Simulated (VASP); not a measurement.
A run of VASP 6.6.1:

Contents of INCAR:

```
ALGO = Normal
DIPOL = 0.5 0.5 0.298
EDIFF = 1E-6
ENCUT = 520
IDIPOL = 3
ISIF = 2
ISMEAR = -1
LASPH = T
LCHARG = F
LDIPOL = T
LREAL = F
LWAVE = F
NBANDS = 18
NELM = 100
PREC = Accurate
SIGMA = 0.02
```

The input KPOINTS:

```
k-points
0
Gamma
  12 12 1
```

Contents of POSCAR:

```
TePdS
1.0
    3.7100272609      0.0000000000      0.0000000000
   -1.8550136305      3.2129778567      0.0000000000
    0.0000000000      0.0000000000     30.1798613056
Pd S Te
1 1 1
Direct
    0.0000000000      0.0000000000      0.3013762377
    0.3333333333      0.6666666667      0.3394598220
    0.6666666667      0.3333333333      0.2538002585
```

Potentials or basis: VASP PAW LDA potentials, release 64 (Pd, S, Te).

Launch:

```console
$ cat potpaw_LDA.64/Pd/POTCAR potpaw_LDA.64/S/POTCAR potpaw_LDA.64/Te/POTCAR > POTCAR
$ mpirun -np 1 vasp_std > vasp.out
```

Hardware: 1 thread of Intel(R) Xeon(R) 6975P-C (Granite Rapids), with other jobs on the host.

Task: Estimate the wall time of this run.

Result: Wall time 2.2 min on 1 thread of Intel(R) Xeon(R) 6975P-C (Granite Rapids), on a shared host, peak memory 0.42 GiB. Counts: scf iterations 24, k points 19.
